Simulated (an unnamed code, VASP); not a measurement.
Two plane-wave programs on Li3C4

```
Li C
1.0
     4.44519    0.00000    0.00000
    -2.22259    3.84964    0.00000
     0.00000    0.00000    6.06320
Li C
3 4
Direct
  0.66667 0.33333 0.50000
  0.33333 0.66667 0.50000
  0.00000 0.00000 0.50000
  0.66667 0.33333 0.21599
  0.66667 0.33333 0.78401
  0.66667 0.33333 0.00000
  0.00000 0.00000 0.00000
```

Alike in both runs: functional PBE; k mesh 12 × 12 × 6; occupations gaussian, width 0.1 eV; collinear spin.

The unnamed code relaxed the structure, and its values are those at the end. VASP's run is a single point on that final structure, the one shown.

|  | VASP | unnamed code |
| --- | --- | --- |
| version | VASP 6.6.1 | unnamed code |
| potentials or method | VASP PAW PBE potentials, release 64 (Li_sv, C) | scalar-relativistic, plane waves, PAW |
| plane-wave cutoff (eV) | 520 | 420 |
| valence electrons in the cell | 25 | 25 |

The unnamed code gave:

```
gap on the k mesh at the Fermi level (eV)                     : none
rms of the force components (eV/Å)                            : 0.001
net moment per atom (μB)                                      : 0.15
size of the moment on the site where the two differ most (μB) : 1.01
```

Task: What did VASP give for the same quantities?

Result: gap on the k mesh at the Fermi level (eV): none; rms of the force components (eV/Å): 0.013; net moment per atom (μB): 0.15; size of the moment on the site where the two differ most (μB): 0.66.

Site moments also hang on the region over which each program counts them. A gap of «none» marks a metal or a gap that the smearing closes. With one functional, cell and mesh, what is left measures potentials, basis and numerics.

Noted on VASP's run: the cutoff is under 1.25 times that of the potentials, so the pressure is a little rough.

Time and hardware:

|  | unnamed code | VASP |
| --- | --- | --- |
| wall time | 94 s | not given |
| run on | 1 thread | 1 core |
| processor | Arm Neoverse V2 | Intel Xeon Platinum 8259CL (Skylake/Cascade Lake) |
| launch command | `dft run input.yaml --threads 1 --pin off --max-ram 2560MiB --backend cpu --events-out ev --progress --plain --runs-dir out` | `mpirun -np 1 vasp_std > vasp.out` |

Each time is that of a single run on a shared host, so it is rough. The unnamed code's time covers its whole relaxation, of 2 steps. The unnamed code was a development build.
